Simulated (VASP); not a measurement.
# TiAl3 (R3m) in VASP: a series of runs

TiAl3 is run at these levels: PBEsol; tasks: single point.

All numbers are computed with VASP 6.6.1; they aren't measurements. Logs are shortened: lines on timing, memory, paths and dates and some standing lists are left out, and cuts for length are marked.

**1. The cell of the first run**

The structure is trigonal, space group R3m (No. 160). Conventional cell: a = 5.584 Å, b = 5.584 Å, c = 6.839 Å, α = 90.00°, β = 90.00°, γ = 120.00°. Within 3.5 Å of Ti (site symmetry 3m) lie 12 Al at 2.65 to 2.94 Å. Al (site symmetry m) has 4 Ti at 2.65 to 2.94 Å and 8 Al at 2.79 Å within 3.5 Å.

**2. Single point, PBEsol (atom 1 (Ti) moved +0.175 Å along Cartesian [1 1 1])**

Input file INCAR:

```
SYSTEM = TiAl3
ALGO = Fast
EDIFF = 1E-7
ENCUT = 520
GGA = PS
ISIF = 2
ISMEAR = 0
LASPH = .TRUE.
LCHARG = .FALSE.
LREAL = .FALSE.
LWAVE = .FALSE.
NBANDS = 18
NELM = 80
PREC = Accurate
SIGMA = 0.15
```

Input file KPOINTS:

```
k-points
0
G
  12 12 12
  0 0 0
```

Input file POSCAR:

```
TiAl3
1.0
    3.9483448106      0.0000000000      0.0000000000
    0.0000000000      3.9483448106      0.0000000000
    0.0000000000      0.0000000000      3.9483448106
Ti Al
1 3
Direct
    0.0255895323      0.0255895323      0.0255895323
    0.5000000000      0.5000000000      0.0000000000
    0.5000000000      0.0000000000      0.5000000000
    0.0000000000      0.5000000000      0.5000000000
```

Potentials or basis: VASP PAW PBE potentials, release 64 (Ti_sv, Al).

The run is started by

```bash
cat potpaw_PBE.64/Ti_sv/POTCAR potpaw_PBE.64/Al/POTCAR > POTCAR
mpirun -np 1 vasp_std > vasp.out
```

OUTCAR:

```text
SYSTEM = TiAl3
   EDIFF = 1E-7
   ENCUT = 520
   GGA = PS
   ISIF = 2
   ISMEAR = 0
   LASPH = .TRUE.
   LREAL = .FALSE.
   NELM = 80
   PREC = Accurate

 ion  position               nearest neighbor table
   1  0.026  0.026  0.026-   3 2.65   4 2.65   2 2.65   3 2.80   4 2.80   2 2.80   4 2.80   2 2.80
                             3 2.80   4 2.94   3 2.94   2 2.94
   2  0.500  0.500  0.000-   1 2.65   3 2.79   4 2.79   3 2.79   4 2.79   3 2.79   3 2.79   4 2.79
                             4 2.79   1 2.80   1 2.80   1 2.94
   3  0.500  0.000  0.500-   1 2.65   2 2.79   4 2.79   2 2.79   2 2.79   4 2.79   2 2.79   4 2.79
                             4 2.79   1 2.80   1 2.80   1 2.94
   4  0.000  0.500  0.500-   1 2.65   2 2.79   3 2.79   2 2.79   3 2.79   2 2.79   3 2.79   2 2.79
                             3 2.79   1 2.80   1 2.80   1 2.94

  LATTYP: Found a simple cubic cell.
 ALAT       =     3.9483448106

  Lattice vectors:

 A1 = (   3.9483448106,   0.0000000000,   0.0000000000)
 A2 = (   0.0000000000,   3.9483448106,   0.0000000000)
 A3 = (   0.0000000000,   0.0000000000,   3.9483448106)

Analysis of symmetry for initial positions (statically):
=====================================================================
 Subroutine PRICEL returns:
 Original cell was already a primitive cell.

 Routine SETGRP: Setting up the symmetry group for a
 simple cubic supercell.

 Subroutine GETGRP returns: Found  6 space group operations
 (whereof  6 operations were pure point group operations)
 out of a pool of 48 trial point group operations.

The static configuration has the point symmetry C_3v.

Analysis of symmetry for dynamics (positions and initial velocities):
=====================================================================
 Subroutine PRICEL returns:
 Original cell was already a primitive cell.

 Routine SETGRP: Setting up the symmetry group for a
 simple cubic supercell.

 Subroutine GETGRP returns: Found  6 space group operations
 (whereof  6 operations were pure point group operations)
 out of a pool of 48 trial point group operations.

The dynamic configuration has the point symmetry C_3v.

 Subroutine INISYM returns: Found  6 space group operations
 (whereof  6 operations are pure point group operations),
 and found     1 'primitive' translations
[... 97 lines left out ...]
   ENCUT  =  520.0 eV  38.22 Ry    6.18 a.u.   7.34  7.34  7.34*2*pi/ulx,y,z
   NELM   =     80;   NELMIN=  2; NELMDL= -5     # of ELM steps
   EDIFF  = 0.1E-06   stopping-criterion for ELM
   LREAL  =      F    real-space projection
   EDIFFG = 0.1E-05   stopping-criterion for IOM
   NSW    =      0    number of steps for IOM
   IBRION =     -1    ionic relax: 0-MD 1-quasi-New 2-CG
   NFREE  =      0    steps in history (QN), initial steepest desc. (CG)
   ISIF   =      2    stress and relaxation
   ISYM   =      2    0-nonsym 1-usesym 2-fastsym
   POTIM  = 0.5000    time-step for ionic-motion
   TEBEG  =    0.0;   TEEND  =   0.0 temperature during run
   PSTRESS=    0.0 pullay stress
   NELECT =      21.0000    total number of electrons
   NUPDOWN=      -1.0000    fix difference up-down
   EMIN   =  10.00;   EMAX   =-10.00  energy-range for DOS
   EFERMI =   0.00;   METHOD = LEGACY
   ISMEAR =     0;   SIGMA  =   0.15  broadening in eV -4-tet -1-fermi 0-gaus
   EFERMI_NEDOS =   21; number of points for ismear=-14 and -15
   IALGO  =     68    algorithm
   IMIX   =      4    mixing-type and parameters
     AMIX     =   0.40;   BMIX     =  1.00
     AMIX_MAG =   1.60;   BMIX_MAG =  1.00
  volume/ion in A,a.u.               =      15.39       103.84
  Fermi-wavevector in a.u.,A,eV,Ry     =   1.143930  2.161715 17.804261  1.308576
  Thomas-Fermi vector in A             =   2.280624
   LORBIT       =      0    0 simple, 1 ext, 2 COOP (PROOUT), +10 PAW based schemes
   GGA     = PS    functional components
   LHFCALC =     F    Hartree Fock is set to
   AEXX    =    0.0000 exact exchange contribution
   IVDW    =     0    specifies the selected vdW correction
   LEPSILON=     F    determine dielectric tensor
   LRPA    =     F    only Hartree local field effects (RPA)
 non-spin polarized calculation
 RMM-DIIS sequential band-by-band and
 Gauss-broadening in eV      SIGMA  =   0.15
  energy-cutoff  :      520.00
  volume of cell :       61.55
 maximum number of plane-waves:      1683
 NGX is ok and might be reduce to    30

 number of electron      21.0000008 magnetization

 Free energy of the ion-electron system (eV)
  ---------------------------------------------------
  ext. energy  EPLUGINS =         0.00000000
  ---------------------------------------------------
  free energy    TOTEN  =       -21.98823029 eV

  energy without entropy =      -21.95986519  energy(sigma->0) =      -21.97404774

 E-fermi :   9.0923     XC(G=0): -10.9322

 val. band max:        9.0695467540   @ k =   0.5000   0.0833   0.0000
 cond. band min:       9.0948685631   @ k =  -0.0833   0.1667   0.1667
 fundamental gap:      0.0253218091
 Fermi energy:         9.0922725023

 k-point     1 :       0.0000    0.0000    0.0000
  band No.  band energies     occupation
      1     -47.5784      2.00000
      2     -23.9969      2.00000
      3     -23.9884      2.00000
      4     -23.9884      2.00000
      5      -1.7476      2.00000
      6       5.9522      2.00000
[... 481 lines left out ...]
      5      -0.4370      2.00000
      6       2.7011      2.00000
[... 10 lines left out ...]
     17      13.4824      0.00000
     18      14.4956      0.00000

 [... further k-points ...]

------------------------ aborting loop because EDIFF is reached ----------------------------------------

  FORCE on cell =-STRESS in cart. coord.  units (eV):
  Direction    XX          YY          ZZ          XY          YZ          ZX
  --------------------------------------------------------------------------------------
  -------------------------------------------------------------------------------------
  Total        0.4446874      0.4446874      0.4446874      0.1885408      0.1885408      0.1885408
  in kB       11.5749787     11.5749787     11.5749787      4.9076185      4.9076185      4.9076185
  external PRESSURE =      11.5749787 kB  Pullay stress =       0.0000000 kB

 VOLUME and BASIS-vectors are now :
 -----------------------------------------------------------------------------
  energy-cutoff  :      520.00
  volume of cell :       61.55
      direct lattice vectors                 reciprocal lattice vectors
     3.948344811  0.000000000  0.000000000     0.253270686  0.000000000  0.000000000
     0.000000000  3.948344811  0.000000000     0.000000000  0.253270686  0.000000000
     0.000000000  0.000000000  3.948344811     0.000000000  0.000000000  0.253270686

 POSITION                                       TOTAL-FORCE (eV/Angst)
 -----------------------------------------------------------------------------------
      0.10104      0.10104      0.10104        -0.964385     -0.964385     -0.964385
      1.97417      1.97417      0.00000         0.433450      0.433450      0.097486
      1.97417      0.00000      1.97417         0.433450      0.097486      0.433450
      0.00000      1.97417      1.97417         0.097486      0.433450      0.433450
 -----------------------------------------------------------------------------------
    total drift:                               -0.000458     -0.000458     -0.000458

  FREE ENERGIE OF THE ION-ELECTRON SYSTEM (eV)
  ---------------------------------------------------
  free  energy   TOTEN  =       -21.9882302884 eV

  energy  without entropy=      -21.9598651895  energy(sigma->0) =      -21.97404774
```

OSZICAR:

```text
N       E                     dE             d eps       ncg     rms          rms(c)
DAV:   1     0.119604807874E+03    0.11960E+03   -0.87243E+03  6804   0.109E+03
DAV:   2    -0.138946626529E+02   -0.13350E+03   -0.12969E+03  6872   0.292E+02
DAV:   3    -0.237410426593E+02   -0.98464E+01   -0.96729E+01 11430   0.683E+01
[... 24 lines left out ...]
RMM:  28    -0.219882298362E+02   -0.21902E-06   -0.24276E-06  9001   0.628E-03    0.395E-03
RMM:  29    -0.219882299833E+02   -0.14708E-06   -0.17527E-06  8651   0.548E-03    0.455E-03
RMM:  30    -0.219882301058E+02   -0.12255E-06   -0.11463E-06  8675   0.514E-03    0.299E-03
RMM:  31    -0.219882302272E+02   -0.12144E-06   -0.94528E-07  9174   0.558E-03    0.101E-03
RMM:  32    -0.219882302884E+02   -0.61202E-07   -0.58857E-07  7868   0.417E-03
   1 F= -.21988230E+02 E0= -.21974048E+02  d E =-.283651E-01
```

stdout:

```text
POSCAR found type information on POSCAR TiAl
 POSCAR found :  2 types and       4 ions
 scaLAPACK will be used
[... 32 lines left out ...]
 num prob  num prob WARNING in EDDRMM: call to ZHEGV failed, returncode =   8  4      6
 num prob  num prob  num prob  num prob  num prob WARNING in EDDRMM: call to ZHEGV failed, returncode =   6  3      8
 num prob  num prob  num prob  num prob  num prob  num prob  num prob  num prob  num prob  num prob RMM:  31    -0.219882302272E+02   -0.12144E-06   -0.94528E-07  9174   0.558E-03    0.101E-03
 num prob  num prob  num prob WARNING in EDDRMM: call to ZHEGV failed, returncode =   6  3      8
 num prob RMM:  32    -0.219882302884E+02   -0.61202E-07   -0.58857E-07  7868   0.417E-03
```

It took 7.9 min on 1 thread of Intel Xeon Platinum 8375C at 2.90GHz (Ice Lake), shared host; peak memory 0.31 GiB.

Results:

- Free energy: -21.9882 eV
- Pressure: 1.2 GPa
- Largest force: 1.670 eV/Å
- Band gap on the k mesh: zero (an odd number of electrons rules out a gap without spin polarisation)

Forces in eV/Å, atoms in the order of the input:
```
Ti  -0.964 -0.964 -0.964
Al   0.433  0.433  0.097
Al   0.433  0.097  0.433
Al   0.097  0.433  0.433
```

Levels at points of the mesh, in eV from the Fermi level:
```csv
k point,band 8,band 9,band 10,band 11,band 12,band 13
"(0.00, 0.00, 0.00)",-2.16,-2.13,-2.13,0.15,0.15,0.20
"(0.50, 0.00, 0.00)",-2.26,-2.22,0.27,0.76,0.82,0.93
"(0.50, 0.50, 0.00)",-5.04,-1.26,-1.26,0.57,0.85,1.15
"(0.50, 0.50, 0.50)",-4.92,-3.50,-3.50,-3.48,0.20,1.22
```

Caveat: the cell differs from its parent crystal (atom 1 (Ti) moved +0.175 Å along Cartesian [1 1 1]); the PAW data sets were made with another functional, which shifts forces and pressure a little.

**3. Single point, PBEsol (atom 1 (Ti) moved +0.125 Å along Cartesian [1 1 1])**

Input file INCAR:

```
ALGO = Fast
EDIFF = 1E-6
ENCUT = 520
GGA = PS
ISIF = 2
ISMEAR = 0
LASPH = True
LCHARG = False
LREAL = False
LWAVE = False
NBANDS = 18
NELM = 80
PREC = Accurate
SIGMA = 0.15
```

Input file KPOINTS:

```
k-points
0
Gamma
  12 12 12
```

Edit POSCAR of step 2 so:

```diff
@@ -8,3 +8,3 @@
 Direct
-    0.0255895323      0.0255895323      0.0255895323
+    0.0182782374      0.0182782374      0.0182782374
     0.5000000000      0.5000000000      0.0000000000
```

Potentials or basis: VASP PAW PBE potentials, release 64 (Ti_sv, Al).

The run is started by

```bash
cat potpaw_PBE.64/Ti_sv/POTCAR potpaw_PBE.64/Al/POTCAR > POTCAR
mpirun -np 1 vasp_std > vasp.out
```

OUTCAR:

```text
EDIFF = 1E-6
   ENCUT = 520
   GGA = PS
   ISIF = 2
   ISMEAR = 0
   LASPH = True
   LREAL = False
   NELM = 80
   PREC = Accurate

 ion  position               nearest neighbor table
   1  0.018  0.018  0.018-   2 2.69   3 2.69   4 2.69   3 2.79   4 2.79   2 2.79   4 2.79   2 2.79
                             3 2.79   4 2.89   3 2.89   2 2.89
   2  0.500  0.500  0.000-   1 2.69   3 2.79   4 2.79   3 2.79   4 2.79   3 2.79   3 2.79   4 2.79
                             4 2.79   1 2.79   1 2.79   1 2.89
   3  0.500  0.000  0.500-   1 2.69   2 2.79   4 2.79   2 2.79   2 2.79   4 2.79   2 2.79   4 2.79
                             4 2.79   1 2.79   1 2.79   1 2.89
   4  0.000  0.500  0.500-   1 2.69   2 2.79   3 2.79   2 2.79   3 2.79   2 2.79   3 2.79   2 2.79
                             3 2.79   1 2.79   1 2.79   1 2.89

  LATTYP: Found a simple cubic cell.
 ALAT       =     3.9483448106

  Lattice vectors:

 A1 = (   3.9483448106,   0.0000000000,   0.0000000000)
 A2 = (   0.0000000000,   3.9483448106,   0.0000000000)
 A3 = (   0.0000000000,   0.0000000000,   3.9483448106)

Analysis of symmetry for initial positions (statically):
=====================================================================
 Subroutine PRICEL returns:
 Original cell was already a primitive cell.

 Routine SETGRP: Setting up the symmetry group for a
 simple cubic supercell.

 Subroutine GETGRP returns: Found  6 space group operations
 (whereof  6 operations were pure point group operations)
 out of a pool of 48 trial point group operations.

The static configuration has the point symmetry C_3v.

Analysis of symmetry for dynamics (positions and initial velocities):
=====================================================================
 Subroutine PRICEL returns:
 Original cell was already a primitive cell.

 Routine SETGRP: Setting up the symmetry group for a
 simple cubic supercell.

 Subroutine GETGRP returns: Found  6 space group operations
 (whereof  6 operations were pure point group operations)
 out of a pool of 48 trial point group operations.

The dynamic configuration has the point symmetry C_3v.
[... 126 lines left out ...]
  Thomas-Fermi vector in A             =   2.280624
   LORBIT       =      0    0 simple, 1 ext, 2 COOP (PROOUT), +10 PAW based schemes
   GGA     = PS    functional components
   LHFCALC =     F    Hartree Fock is set to
   AEXX    =    0.0000 exact exchange contribution
   IVDW    =     0    specifies the selected vdW correction
   LEPSILON=     F    determine dielectric tensor
   LRPA    =     F    only Hartree local field effects (RPA)
 non-spin polarized calculation
 RMM-DIIS sequential band-by-band and
 Gauss-broadening in eV      SIGMA  =   0.15
  energy-cutoff  :      520.00
  volume of cell :       61.55
 maximum number of plane-waves:      1683
 NGX is ok and might be reduce to    30

 number of electron      20.9999997 magnetization

 Free energy of the ion-electron system (eV)
  ---------------------------------------------------
  ext. energy  EPLUGINS =         0.00000000
  ---------------------------------------------------
  free energy    TOTEN  =       -22.05927949 eV

  energy without entropy =      -22.03092416  energy(sigma->0) =      -22.04510183

 E-fermi :   9.1032     XC(G=0): -10.9347

 val. band max:        9.0939589080   @ k =   0.1667   0.1667   0.0833
 cond. band min:       9.1065189888   @ k =   0.2500   0.1667   0.0000
 fundamental gap:      0.0125600809
 Fermi energy:         9.1031830747

 k-point     1 :       0.0000    0.0000    0.0000
  band No.  band energies     occupation
      1     -47.5884      2.00000
      2     -24.0021      2.00000
      3     -23.9976      2.00000
      4     -23.9976      2.00000
      5      -1.7479      2.00000
      6       5.9684      2.00000
[... 481 lines left out ...]
      5      -0.4369      2.00000
      6       2.7004      2.00000
[... 10 lines left out ...]
     17      13.4548      0.00000
     18      14.4979      0.00000

 [... further k-points ...]

------------------------ aborting loop because EDIFF is reached ----------------------------------------

  FORCE on cell =-STRESS in cart. coord.  units (eV):
  Direction    XX          YY          ZZ          XY          YZ          ZX
  --------------------------------------------------------------------------------------
  -------------------------------------------------------------------------------------
  Total        0.2271473      0.2271473      0.2271473      0.0966784      0.0966784      0.0966784
  in kB        5.9125247      5.9125247      5.9125247      2.5164887      2.5164887      2.5164887
  external PRESSURE =       5.9125247 kB  Pullay stress =       0.0000000 kB

 VOLUME and BASIS-vectors are now :
 -----------------------------------------------------------------------------
  energy-cutoff  :      520.00
  volume of cell :       61.55
      direct lattice vectors                 reciprocal lattice vectors
     3.948344811  0.000000000  0.000000000     0.253270686  0.000000000  0.000000000
     0.000000000  3.948344811  0.000000000     0.000000000  0.253270686  0.000000000
     0.000000000  0.000000000  3.948344811     0.000000000  0.000000000  0.253270686

 POSITION                                       TOTAL-FORCE (eV/Angst)
 -----------------------------------------------------------------------------------
      0.07217      0.07217      0.07217        -0.679272     -0.679272     -0.679272
      1.97417      1.97417      0.00000         0.303953      0.303953      0.071366
      1.97417      0.00000      1.97417         0.303953      0.071366      0.303953
      0.00000      1.97417      1.97417         0.071366      0.303953      0.303953
 -----------------------------------------------------------------------------------
    total drift:                               -0.000376     -0.000376     -0.000374

  FREE ENERGIE OF THE ION-ELECTRON SYSTEM (eV)
  ---------------------------------------------------
  free  energy   TOTEN  =       -22.0592794932 eV

  energy  without entropy=      -22.0309241579  energy(sigma->0) =      -22.04510183
```

OSZICAR:

```text
N       E                     dE             d eps       ncg     rms          rms(c)
DAV:   1     0.120438782003E+03    0.12044E+03   -0.88361E+03  6804   0.109E+03
DAV:   2    -0.144237001984E+02   -0.13486E+03   -0.13101E+03  6894   0.293E+02
DAV:   3    -0.238493806631E+02   -0.94257E+01   -0.92509E+01 11138   0.683E+01
[... 17 lines left out ...]
RMM:  21    -0.220592737927E+02   -0.40718E-05   -0.43072E-05  9586   0.253E-02    0.181E-02
RMM:  22    -0.220592763143E+02   -0.25216E-05   -0.26783E-05  9095   0.199E-02    0.196E-02
RMM:  23    -0.220592780293E+02   -0.17150E-05   -0.18367E-05  8902   0.165E-02    0.221E-02
RMM:  24    -0.220592788087E+02   -0.77940E-06   -0.11377E-05  8323   0.139E-02    0.201E-02
RMM:  25    -0.220592794932E+02   -0.68454E-06   -0.84534E-06  8252   0.124E-02
   1 F= -.22059279E+02 E0= -.22045102E+02  d E =-.283553E-01
```

stdout:

```text
POSCAR found type information on POSCAR TiAl
 POSCAR found :  2 types and       4 ions
 scaLAPACK will be used
 -----------------------------------------------------------------------------
|                                                                             |
|                                                                             |
|     You enforced a specific xc type in the INCAR file but a different       |
|     I HOPE YOU KNOW WHAT YOU ARE DOING!                                     |
|                                                                             |
 -----------------------------------------------------------------------------

 LDA part: xc-table for (Slater+PW92), standard interpolation
 POSCAR, INCAR and KPOINTS ok, starting setup
 FFT: planning ... GRIDC
 FFT: planning ... GRID_SOFT
 FFT: planning ... GRID
 WAVECAR not read
 entering main loop
WARNING in EDDRMM: call to ZHEGV failed, returncode =   8  4     12
WARNING in EDDRMM: call to ZHEGV failed, returncode =   6  3     12
```

It took 5.2 min on 1 thread of Intel Xeon Platinum 8375C at 2.90GHz (Ice Lake), shared host; peak memory 0.31 GiB.

Results:

```yaml
Free_energy: -22.0593 eV
Pressure: 0.6 GPa
Largest_force: 1.177 eV/Å
Band_gap_on_the_k_mesh: zero (an odd number of electrons rules out a gap without spin polarisation)
```

Forces in eV/Å, atoms in the order of the input:
```
Ti  -0.679 -0.679 -0.679
Al   0.304  0.304  0.071
Al   0.304  0.071  0.304
Al   0.071  0.304  0.304
```

Levels at points of the mesh, in eV from the Fermi level:
| k point | band 8 | band 9 | band 10 | band 11 | band 12 | band 13 |
| --- | --- | --- | --- | --- | --- | --- |
| (0.00, 0.00, 0.00) | -2.17 | -2.15 | -2.15 | 0.15 | 0.15 | 0.17 |
| (0.50, 0.00, 0.00) | -2.27 | -2.22 | 0.32 | 0.75 | 0.83 | 0.88 |
| (0.50, 0.50, 0.00) | -5.06 | -1.27 | -1.27 | 0.59 | 0.86 | 1.14 |
| (0.50, 0.50, 0.50) | -4.97 | -3.51 | -3.51 | -3.50 | 0.19 | 1.21 |

Caveat: the cell differs from its parent crystal (atom 1 (Ti) moved +0.125 Å along Cartesian [1 1 1]); the PAW data sets were made with another functional, which shifts forces and pressure a little.

The gap in the log of VASP goes by the Fermi energy; the results here count the filled bands.